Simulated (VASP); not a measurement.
Here is a VASP 6.6.1 calculation.

The input INCAR:

```
SYSTEM = Zr3H
ALGO = Normal
EDIFF = 1E-6
ENCUT = 500
GGA = PE
GGA_COMPAT = .False.
ISIF = 2
ISMEAR = 0
LASPH = .True.
LCHARG = .True.
LELF = .True.
LREAL = .False.
LVHAR = .True.
LWAVE = .False.
NBANDS = 26
NELM = 120
PREC = Accurate
SIGMA = 0.1
```

KPOINTS

```
k-points
0
Gamma
  6 6 2
  0 0 0
```

The input POSCAR:

```
Zr3H
1.0
    3.1942615457      0.0000000000      0.0000000000
   -1.5971307728      2.7663116449      0.0000000000
    0.0000000000      0.0000000000      8.1603099275
Zr H
3 1
Direct
    0.0000000000      0.0000000000      0.9665223838
    0.3333333333      0.6666666667      0.2758718659
    0.3333333333      0.6666666667      0.6371792801
    0.6666666667      0.3333333333      0.7969684302
```

Potentials or basis: VASP PAW PBE potentials, release 64 (Zr_sv, H).

The run is started by

```bash
$ cat potpaw_PBE.64/Zr_sv/POTCAR potpaw_PBE.64/H/POTCAR > POTCAR
$ mpirun -np 1 vasp_std > vasp.out
```

Estimate the band gap on the k mesh.

zero (an odd number of electrons rules out a gap without spin polarisation).

Predict the pressure.

0.0 GPa.

Forces in eV/Å, atoms in the order of the input:
```
Zr   0.000  0.000  0.019
Zr   0.000  0.000 -0.002
Zr   0.000  0.000  0.011
H    0.000  0.000 -0.028
```

Caveat: the k points lie up to 0.38 Å⁻¹ apart, too coarse for converged energies and pressures of a metal.

The PBE single point behind this (4 atoms in its input) took 25 s of wall time on one MPI rank of Intel Xeon 8481C. The host was shared with other jobs.
